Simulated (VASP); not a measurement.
Write the native input for VASP 6.6.1 that does the following.

```yaml
Task: single point
Functional: PBE
Potentials_or_basis: VASP PAW PBE potentials, release 64 (Mn_pv, S)
Cutoff: 520 eV
k_mesh: 4 × 8 × 8
Occupations: fermi-dirac, width 0.05 eV
Spin: no spin polarisation
Hubbard_terms: Mn d U = 4.0 eV
Dipole_correction: no
Further_INCAR_settings: ALGO = Normal; EDIFF = 1e-06; NBANDS = 27
```

The structure of MnS lies in POSCAR:

```
MnS
1.0
    0.0000000000      5.2090000000      5.2090000000
    2.6045000000      0.0000000000      2.6045000000
    2.6045000000      2.6045000000      0.0000000000
Mn S
2 2
Direct
    0.0000000000      0.0000000000      0.0000000000
    0.5000000000      0.0000000000      0.0000000000
    0.2500000000      0.5000000000      0.5000000000
    0.7500000000      0.5000000000      0.5000000000
```

These files were run (other wordings do the same):

INCAR

```
ALGO = Normal
EDIFF = 1E-6
ENCUT = 520
GGA = PE
ISIF = 2
ISMEAR = -1
LASPH = True
LCHARG = False
LDAU = True
LDAUJ = 0 0
LDAUL = 2 -1
LDAUPRINT = 1
LDAUTYPE = 2
LDAUU = 4 0
LMAXMIX = 4
LREAL = False
LWAVE = False
NBANDS = 27
NELM = 150
PREC = Accurate
SIGMA = 0.05
```

KPOINTS

```
k-points
0
Gamma
  4 8 8
```

Potentials or basis: VASP PAW PBE potentials, release 64 (Mn_pv, S).

The run is started by

```sh
$ cat potpaw_PBE.64/Mn_pv/POTCAR potpaw_PBE.64/S/POTCAR > POTCAR
$ mpirun -np 1 vasp_std > vasp.out
```

It gave:

The pressure is -14.5 GPa. The band gap on the k mesh is zero (bands 19 and 20 overlap by 0.44 eV).

Caveat: the cell stands under tension; the run has no spin polarisation; U without spin polarisation on a metal has little footing.

It took 2.2 min on 1 thread of Oxide Virtual Turin-like Processor (shared host), peak memory 0.19 GiB.
